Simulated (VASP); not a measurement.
# W2SeS3 (an interface model) in VASP: single point with PBEsol+D3(BJ)

Aim: the single point of W2SeS3 (an interface model) with PBEsol+D3(BJ).

All numbers are computed with VASP 6.6.1; they aren't measurements. Logs are shortened: lines on timing, memory, paths and dates and some standing lists are left out, and cuts for length are marked.

### 1 The cell of the first run

The cell holds layers of an interface, 6 atoms: a = 3.124 Å, b = 3.124 Å, c = 24.540 Å, α = 90.00°, β = 90.00°, γ = 120.00°.

### 2 Single point, PBEsol+D3(BJ)

Input file INCAR:

```
SYSTEM = W2SeS3
  ALGO = Normal
  DIPOL = 0.5 0.5 0.499
  EDIFF = 1E-6
  ENCUT = 400
  GGA = PS
  GGA_COMPAT = .FALSE.
  IDIPOL = 3
  ISIF = 2
  ISMEAR = 0
  IVDW = 12
  LASPH = .TRUE.
  LCHARG = .FALSE.
  LDIPOL = .TRUE.
  LREAL = .FALSE.
  LWAVE = .FALSE.
  NBANDS = 35
  NELM = 120
  NELMDL = -8
  PREC = Accurate
  SIGMA = 0.04
```

Input file KPOINTS:

```
k-points
0
G
  12 12 1
  0 0 0
```

Input file POSCAR:

```
W2SeS3
1.0
    3.1236330269      0.0000000000      0.0000000000
   -1.5618165135      2.7051455534      0.0000000000
    0.0000000000      0.0000000000     24.5400000000
S W Se
3 2 1
Direct
    0.6666666667      0.3333333333      0.3135665707
    0.6666666667      0.3333333333      0.4415010069
    0.0000000000      0.0000000000      0.5544007069
    0.3333333333      0.6666666667      0.3776481389
    0.3333333333      0.6666666667      0.6178154532
    0.0000000000      0.0000000000      0.6885481561
```

Potentials or basis: VASP PAW PBE potentials, release 64 (S, W_sv, Se).

On the command line:

```
> cat potpaw_PBE.64/S/POTCAR potpaw_PBE.64/W_sv/POTCAR potpaw_PBE.64/Se/POTCAR > POTCAR
> mpirun -np 1 vasp_std > vasp.out
```

OUTCAR:

```text
SYSTEM = W2SeS3
   EDIFF = 1E-6
   ENCUT = 400
   GGA = PS
   ISIF = 2
   ISMEAR = 0
   IVDW = 12
   LASPH = .TRUE.
   LREAL = .FALSE.
   NELM = 120
   NELMDL = -8
   PREC = Accurate
 IVDW          = 12

 ion  position               nearest neighbor table
   1  0.667  0.333  0.314-   4 2.39   4 2.39   4 2.39
   2  0.667  0.333  0.442-   4 2.39   4 2.39   4 2.39
   3  0.000  0.000  0.554-   5 2.38   5 2.38   5 2.38
   4  0.333  0.667  0.378-   2 2.39   2 2.39   2 2.39   1 2.39   1 2.39   1 2.39
   5  0.333  0.667  0.618-   3 2.38   3 2.38   3 2.38   6 2.50   6 2.50   6 2.50
   6  0.000  0.000  0.689-   5 2.50   5 2.50   5 2.50

  LATTYP: Found a hexagonal cell.
 ALAT       =     3.1236330269
 C/A-ratio  =     7.8562365645

  Lattice vectors:

 A1 = (   3.1236330269,   0.0000000000,   0.0000000000)
 A2 = (  -1.5618165135,   2.7051455534,   0.0000000000)
 A3 = (   0.0000000000,   0.0000000000,  24.5400000000)

Analysis of symmetry for initial positions (statically):
=====================================================================
 Subroutine PRICEL returns:
 Original cell was already a primitive cell.

 Routine SETGRP: Setting up the symmetry group for a
 hexagonal supercell.

 Subroutine GETGRP returns: Found  6 space group operations
 (whereof  6 operations were pure point group operations)
 out of a pool of 24 trial point group operations.

The static configuration has the point symmetry C_3v.

Analysis of symmetry for dynamics (positions and initial velocities):
=====================================================================
 Subroutine PRICEL returns:
 Original cell was already a primitive cell.

 Routine SETGRP: Setting up the symmetry group for a
 hexagonal supercell.

 Subroutine GETGRP returns: Found  6 space group operations
 (whereof  6 operations were pure point group operations)
 out of a pool of 24 trial point group operations.

The dynamic configuration has the point symmetry C_3v.

 Subroutine INISYM returns: Found  6 space group operations
 (whereof  6 operations are pure point group operations),
 and found     1 'primitive' translations

----------------------------------------------------------------------------------------

                                     Primitive cell

  volume of cell :     207.3601

  direct lattice vectors                    reciprocal lattice vectors
     3.123633027  0.000000000  0.000000000     0.320140039  0.184832938  0.000000000
    -1.561816513  2.705145553  0.000000000     0.000000000  0.369665876  0.000000000
     0.000000000  0.000000000 24.540000000     0.000000000  0.000000000  0.040749796

  length of vectors
     3.123633027  3.123633027 24.540000000     0.369665876  0.369665876  0.040749796

  position of ions in fractional coordinates (direct lattice)
     0.666666667  0.333333333  0.313566571
     0.666666667  0.333333333  0.441501007
     0.000000000  0.000000000  0.554400707
     0.333333333  0.666666667  0.377648139
     0.333333333  0.666666667  0.617815453
     0.000000000  0.000000000  0.688548156

  ion indices of the primitive-cell ions
   primitive index   ion index
                 1           1
                 2           2
                 3           3
                 4           4
                 5           5
                 6           6

----------------------------------------------------------------------------------------

 KPOINTS: k-points

Automatic generation of k-mesh.
 Grid dimensions read from file:
 generate k-points for:   12   12    1

 Generating k-lattice:

  Cartesian coordinates                     Fractional coordinates (reciprocal lattice)
     0.026678337  0.015402745  0.000000000     0.083333333 -0.000000000  0.000000000
     0.000000000  0.030805490  0.000000000     0.000000000  0.083333333  0.000000000
     0.000000000  0.000000000  0.040749796     0.000000000  0.000000000  1.000000000

  Length of vectors
     0.030805490  0.030805490  0.040749796

  Shift w.r.t. Gamma in fractional coordinates (k-lattice)
     0.000000000  0.000000000  0.000000000

 Subroutine IBZKPT returns following result:
 ===========================================

 Found     19 irreducible k-points:

 Following reciprocal coordinates:
            Coordinates               Weight
  0.000000  0.000000  0.000000      1.000000
  0.083333 -0.000000  0.000000      6.000000
  0.166667  0.000000  0.000000      6.000000
  0.250000 -0.000000  0.000000      6.000000
  0.333333 -0.000000  0.000000      6.000000
  0.416667 -0.000000  0.000000      6.000000
[... 11 lines left out ...]
  0.333333  0.250000  0.000000     12.000000
  0.333333  0.333333  0.000000      2.000000
   k-points           NKPTS =     19   k-points in BZ     NKDIM =     19   number of bands    NBANDS=     35
   number of dos      NEDOS =    301   number of ions     NIONS =      6
   total plane-waves  NPLWV =  64000
   dimension x,y,z NGX =    20 NGY =   20 NGZ =  160
   dimension x,y,z NGXF=    40 NGYF=   40 NGZF=  320
   ions per type =               3   2   1
   NGX,Y,Z   is equivalent  to a cutoff of  10.64, 10.64, 10.84 a.u.
   NGXF,Y,Z  is equivalent  to a cutoff of  21.29, 21.29, 21.68 a.u.
 SYSTEM =  W2SeS3
   PREC   = accura    normal or accurate (medium, high low for compatibility)
   ISTART =      0    job   : 0-new  1-cont  2-samecut
   ICHARG =      2    charge: 1-file 2-atom 10-const
   ISPIN  =      1    spin polarized calculation?
   LNONCOLLINEAR =      F non collinear calculations
   LSORBIT =      F    spin-orbit coupling
   LASPH  =      T    aspherical Exc in radial PAW
   ENCUT  =  400.0 eV  29.40 Ry    5.42 a.u.   5.09  5.09 40.02*2*pi/ulx,y,z
   NELM   =    120;   NELMIN=  2; NELMDL= -8     # of ELM steps
   EDIFF  = 0.1E-05   stopping-criterion for ELM
   LREAL  =      F    real-space projection
   EDIFFG = 0.1E-04   stopping-criterion for IOM
   NSW    =      0    number of steps for IOM
   IBRION =     -1    ionic relax: 0-MD 1-quasi-New 2-CG
   NFREE  =      0    steps in history (QN), initial steepest desc. (CG)
   ISIF   =      2    stress and relaxation
   ISYM   =      2    0-nonsym 1-usesym 2-fastsym
   POTIM  = 0.5000    time-step for ionic-motion
   TEBEG  =    0.0;   TEEND  =   0.0 temperature during run
   PSTRESS=    0.0 pullay stress
   NELECT =      52.0000    total number of electrons
   NUPDOWN=      -1.0000    fix difference up-down
   EMIN   =  10.00;   EMAX   =-10.00  energy-range for DOS
   EFERMI =   0.00;   METHOD = LEGACY
   ISMEAR =     0;   SIGMA  =   0.04  broadening in eV -4-tet -1-fermi 0-gaus
   EFERMI_NEDOS =   21; number of points for ismear=-14 and -15
   IALGO  =     38    algorithm
   IMIX   =      4    mixing-type and parameters
     AMIX     =   0.40;   BMIX     =  1.00
     AMIX_MAG =   1.60;   BMIX_MAG =  1.00
  volume/ion in A,a.u.               =      34.56       233.22
  Fermi-wavevector in a.u.,A,eV,Ry     =   1.032367  1.950891 14.500846  1.065782
  Thomas-Fermi vector in A             =   2.166561
   LORBIT       =      0    0 simple, 1 ext, 2 COOP (PROOUT), +10 PAW based schemes
   GGA     = PS    functional components
   LHFCALC =     F    Hartree Fock is set to
   AEXX    =    0.0000 exact exchange contribution
   IVDW    =    12    specifies the selected vdW correction
   LEPSILON=     F    determine dielectric tensor
   LRPA    =     F    only Hartree local field effects (RPA)
 non-spin polarized calculation
 Gauss-broadening in eV      SIGMA  =   0.04
  energy-cutoff  :      400.00
  volume of cell :      207.36
 maximum number of plane-waves:      3795
   NGX = 11   NGY = 11   NGZ = 81

 dipolmoment           0.000000      0.000000      0.000031 electrons x Angstroem

 number of electron      52.0000000 magnetization

 dipolmoment           0.000000      0.000000     -0.032029 electrons x Angstroem

 Free energy of the ion-electron system (eV)
  ---------------------------------------------------
  ext. energy  EPLUGINS =         0.00000000
  ---------------------------------------------------
  free energy    TOTEN  =       -49.34122035 eV

  energy without entropy =      -49.34122035  energy(sigma->0) =      -49.34122035

 E-fermi :   1.7140     XC(G=0):  -6.1033

 val. band max:        1.5000028049   @ k =   0.0000   0.0000   0.0000
 cond. band min:       2.5625652855   @ k =   0.1667   0.1667   0.0000
 fundamental gap:      1.0625624805
 Fermi energy:         1.7140229590

 k-point     1 :       0.0000    0.0000    0.0000
  band No.  band energies     occupation
      1     -72.9321      2.00000
      2     -72.8487      2.00000
      3     -37.2340      2.00000
      4     -37.1966      2.00000
      5     -37.0100      2.00000
      6     -37.0100      2.00000
[... 27 lines left out ...]
     34       4.4757      0.00000
     35       5.4808      0.00000

 k-point     2 :       0.0833   -0.0000    0.0000
  band No.  band energies     occupation
      1     -72.9306      2.00000
      2     -72.8472      2.00000
      3     -37.2289      2.00000
      4     -37.1913      2.00000
      5     -37.0382      2.00000
      6     -37.0165      2.00000
[... 27 lines left out ...]
     34       4.5197      0.00000
     35       5.6888      0.00000

 k-point     3 :       0.1667    0.0000    0.0000
  band No.  band energies     occupation
      1     -72.9266      2.00000
      2     -72.8431      2.00000
      3     -37.2148      2.00000
      4     -37.1771      2.00000
      5     -37.1148      2.00000
      6     -37.0342      2.00000
[... 27 lines left out ...]
     34       4.9508      0.00000
     35       6.1357      0.00000
[... 533 lines left out ...]
 k-point    18 :       0.3333    0.2500    0.0000
  band No.  band energies     occupation
      1     -72.9079      2.00000
      2     -72.8245      2.00000
      3     -37.3484      2.00000
      4     -37.2528      2.00000
      5     -37.2258      2.00000
      6     -37.1497      2.00000
[... 27 lines left out ...]
     34       6.4330      0.00000
     35       6.8528      0.00000

 k-point    19 :       0.3333    0.3333    0.0000
  band No.  band energies     occupation
      1     -72.9071      2.00000
      2     -72.8237      2.00000
      3     -37.3157      2.00000
      4     -37.2757      2.00000
      5     -37.2195      2.00000
      6     -37.1822      2.00000
[... 27 lines left out ...]
     34       6.7759      0.00000
     35       6.8055      0.00000

------------------------ aborting loop because EDIFF is reached ----------------------------------------

 vacuum level on the upper side and lower side of the slab       (xc-potential included)        -0.393         0.218

 Edisp (eV)   -2.07419

 E8    (eV) :    -1.3837

  FORCE on cell =-STRESS in cart. coord.  units (eV):
  Direction    XX          YY          ZZ          XY          YZ          ZX
  --------------------------------------------------------------------------------------
  -------------------------------------------------------------------------------------
  Total       1.98714     1.98714     0.17883    -0.00000     0.00000     0.00000
  in kB      15.35373    15.35373     1.38172    -0.00000     0.00000     0.00000
  external pressure =       10.70 kB  Pullay stress =        0.00 kB

 VOLUME and BASIS-vectors are now :
 -----------------------------------------------------------------------------
  energy-cutoff  :      400.00
  volume of cell :      207.36
      direct lattice vectors                 reciprocal lattice vectors
     3.123633027  0.000000000  0.000000000     0.320140039  0.184832938  0.000000000
    -1.561816513  2.705145553  0.000000000     0.000000000  0.369665876  0.000000000
     0.000000000  0.000000000 24.540000000     0.000000000  0.000000000  0.040749796

 POSITION                                       TOTAL-FORCE (eV/Angst)
 -----------------------------------------------------------------------------------
      1.56182      0.90172      7.69492        -0.000000      0.000000     -0.023059
      1.56182      0.90172     10.83443         0.000000     -0.000000      0.019018
      0.00000      0.00000     13.60499        -0.000000      0.000000     -0.022593
     -0.00000      1.80343      9.26749        -0.000000     -0.000000     -0.002233
     -0.00000      1.80343     15.16119        -0.000000      0.000000     -0.040044
      0.00000      0.00000     16.89697         0.000000      0.000000      0.068911
 -----------------------------------------------------------------------------------
    total drift:                                0.000001     -0.000000     -0.000386

  FREE ENERGIE OF THE ION-ELECTRON SYSTEM (eV)
  ---------------------------------------------------
  free  energy   TOTEN  =       -51.4154113276 eV

  energy  without entropy=      -51.4154113276  energy(sigma->0) =      -51.41541133

 vacuum level on the upper side and lower side of the slab         5.930         6.599
```

Run time: 1.7 min. Hardware: 1 thread of Intel Xeon Platinum 8488C (Sapphire Rapids), shared host; peak memory 0.28 GiB.

Results:

- Free energy: -51.4154 eV
- Largest force: 0.069 eV/Å
- Band gap on the k mesh: 1.06 eV (least direct gap 2.02 eV)
- Dispersion energy per atom: -0.346 eV

Forces on the atoms (eV/Å):
```
S    0.000  0.000 -0.023
S    0.000  0.000  0.019
S    0.000  0.000 -0.023
W    0.000  0.000 -0.002
W    0.000  0.000 -0.040
Se   0.000  0.000  0.069
```

Caveat: the PAW data sets were made with another functional, which shifts forces and pressure a little; spin-orbit coupling is left out, which moves the levels of the heavy elements.
